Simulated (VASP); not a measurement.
Write the native input for VASP 6.6.1 that does the following.

```
Task                   : single point
Functional             : PBE
Potentials or basis    : VASP PAW PBE potentials, release 64 (Rh_pv)
Cutoff                 : 500 eV
k mesh                 : 14 × 14 × 14
Occupations            : fermi-dirac, width 0.08 eV
Spin                   : no spin polarisation
Dipole correction      : no
Further INCAR settings : ALGO = Normal; EDIFF = 1e-06; NBANDS = 14
```

The structure of Rh lies in POSCAR:

```
Rh
1.0
    2.5361034544      0.0000000000      0.0000000000
    0.0000000000      2.5361034544      0.0000000000
    0.0000000000      0.0000000000      2.5361034544
Rh
1
Direct
    0.0000000000      0.0000000000      0.0000000000
```

This isn't the form of Rh at room conditions, which is fcc.

These files were run (other wordings do the same):

INCAR

```
SYSTEM = Rh
ALGO     = Normal         ! electronic algorithm
EDIFF    = 1E-6           ! SCF threshold, eV
ENCUT    = 500            ! plane-wave cutoff, eV
GGA      = PE             ! functional
GGA_COMPAT= .False.      
ISIF     = 2              ! what is computed and relaxed
ISMEAR   = -1             ! smearing method
LASPH    = .True.         ! aspherical terms in the spheres
LCHARG   = .False.        ! write CHGCAR
LREAL    = .False.        ! projectors in reciprocal space
LWAVE    = .False.        ! write WAVECAR
NBANDS   = 14             ! bands
NELM     = 120            ! most SCF steps
PREC     = Accurate       ! precision mode
SIGMA    = 0.08           ! smearing width, eV
```

KPOINTS

```
k-points
0
Gamma
  14 14 14
  0 0 0
```

Potentials or basis: VASP PAW PBE potentials, release 64 (Rh_pv).

The run is started by

```console
$ cat potpaw_PBE.64/Rh_pv/POTCAR > POTCAR
$ mpirun -np 1 vasp_std > vasp.out
```

Results of the run:

The pressure is 0.1 GPa. The band gap on the k mesh is zero (an odd number of electrons rules out a gap without spin polarisation).

Run time: 24 s on 1 thread of Intel Xeon 8481C (shared host), peak memory 0.13 GiB.
